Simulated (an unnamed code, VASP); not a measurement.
**MgSe in VASP and in the unnamed code**

```
Mg Se
1.0
     0.00000    2.99733    2.99733
     2.99733    0.00000    2.99733
     2.99733    2.99733    0.00000
Mg Se
1 1
Direct
  0.00000 0.00000 0.00000
  0.25000 0.25000 0.25000
```

Alike in both runs: functional PBE; k mesh 8 × 8 × 8; occupations gaussian, width 0.02 eV; no spin polarisation.

The unnamed code relaxed the structure, and its values are those at the end. VASP's run is a single point on that final structure, the one shown.

```csv
,VASP,unnamed code
version,VASP 6.6.1,unnamed code
potentials or method,"VASP PAW PBE potentials, release 64 (Mg, Se), cutoff 600 eV","scalar-relativistic, plane waves, PAW"
valence electrons in the cell,8,26
```

```csv
,VASP,unnamed code,unnamed code less VASP
gap on the k mesh at the Fermi level (eV),2.54,2.54,+0.007
least direct gap on the mesh (eV),2.54,2.54,+0.007
pressure (GPa),0.0,0.0,+0.05
```

VASP's potentials hold 8 valence electrons a cell and the unnamed code's 26, so a difference there can come from the potentials and not from the codes.

Time and hardware:

- unnamed code: 10 s of wall time on 2 threads of an Intel Xeon Platinum 8259CL (Skylake/Cascade Lake), started by `dft run input.yaml --threads 2 --pin off --max-ram 5120MiB --backend cpu --events-out ev --progress --plain --runs-dir out`.

Each run was timed once on a host shared with other jobs, which can slow it. The unnamed code's time covers its whole relaxation, of 4 steps. The unnamed code was a development build.
